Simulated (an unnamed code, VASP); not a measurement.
**AlN in VASP and in the unnamed code**

```
Al N
1.0
     3.11358    0.00000    0.00000
    -1.55679    2.69644    0.00000
     0.00000    0.00000    4.98313
Al N
2 2
Direct
  0.33333 0.66667 0.99999
  0.66667 0.33333 0.49999
  0.33333 0.66667 0.38201
  0.66667 0.33333 0.88201
```

Change from the starting cell: polar distortion scaled by 1.00.

Alike in both runs: task single point; functional LDA; k mesh 9 × 9 × 6; no spin polarisation.

|  | VASP | unnamed code |
| --- | --- | --- |
| version | VASP 6.6.1 | unnamed code |
| potentials or method | VASP PAW LDA potentials, release 64 (Al, N), cutoff 520 eV | scalar-relativistic, plane waves, PAW |
| occupations | gaussian, width 0.01 eV | fixed |
| valence electrons in the cell | 16 | 16 |

```csv
,VASP,unnamed code,unnamed code less VASP
gap on the k mesh at the Fermi level (eV),4.21,4.20,-0.008
least direct gap on the mesh (eV),4.21,4.20,-0.008
pressure (GPa),-4.3,-4.9,-0.55
"traceless stress, the component that is largest in VASP (GPa)",0.20,0.21,+0.011
rms of the force components (eV/Å),0.007,0.007,+0.0001
```

LDA's correlation is that of Perdew and Zunger in VASP and of Perdew and Wang (1992) in the unnamed code. Atom by atom the forces differ by 0.000 eV/Å (rms over components).

Time and hardware:

|  | VASP | unnamed code |
| --- | --- | --- |
| wall time | not given | 1.5 s |
| run on | 1 core | 4 threads |
| processor | Intel Xeon Platinum 8488C (Sapphire Rapids) | Intel Xeon Platinum 8488C (Sapphire Rapids) |
| launch command | `mpirun -np 1 vasp_std > vasp.out` | `dft run input.yaml --threads 4 --pin off --max-ram 10240MiB --backend cpu --events-out ev --progress --plain --runs-dir out` |

Each run was timed once on a host shared with other jobs, which can slow it. A run may also have computed things that aren't shown. The unnamed code was a development build. These times show the scale of the cost.
